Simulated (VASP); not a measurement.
**Cr: single point with PBE**

Cr:

```xyz
2
Lattice="3.8927 0.0000 0.0000 0.0000 3.8927 0.0002 0.0000 1.9464 1.4552" Properties=species:S:1:pos:R:3 pbc="T T T"
Cr    1.9464    1.9464    0.0001
Cr    0.0000    0.0000    0.0000
```

```yaml
Program: VASP 6.6.1
Task: single point
Functional: PBE
Potentials_or_basis: VASP PAW PBE potentials, release 64 (Cr_pv)
Cutoff: 520 eV
k_mesh: 9 × 9 × 23
Occupations: gaussian, width 0.1 eV
Spin: no spin polarisation
Dipole_correction: no
Further_INCAR_settings: ALGO = Fast; EDIFF = 1e-06; NBANDS = 19; ISYM = 0
```

* Pressure: 13.4 GPa
* Band gap on the k mesh: zero (bands 12 and 13 overlap by 2.35 eV)

Stress tensor (GPa, compression positive):
```
20.34  0.00  0.00
 0.00 20.28 -0.04
 0.00 -0.04 -0.35
```

Levels at points of the mesh, in eV from the Fermi level:
```tsv
k point	band 10	band 11	band 12	band 13	band 14	band 15
(0.00, 0.00, 0.00)	-1.12	-1.12	-0.66	0.92	1.41	1.54
```

Run time: 5.1 min on 1 thread of Intel(R) Xeon(R) Platinum 8488C (Sapphire Rapids), with other jobs on the host, peak memory 0.4 GiB.

Caveat: the stress differs along the axes, from -0 to 20 GPa; the run has no spin polarisation. Spin polarisation is off, so any magnetic state and its effect on volume and gap are missing.
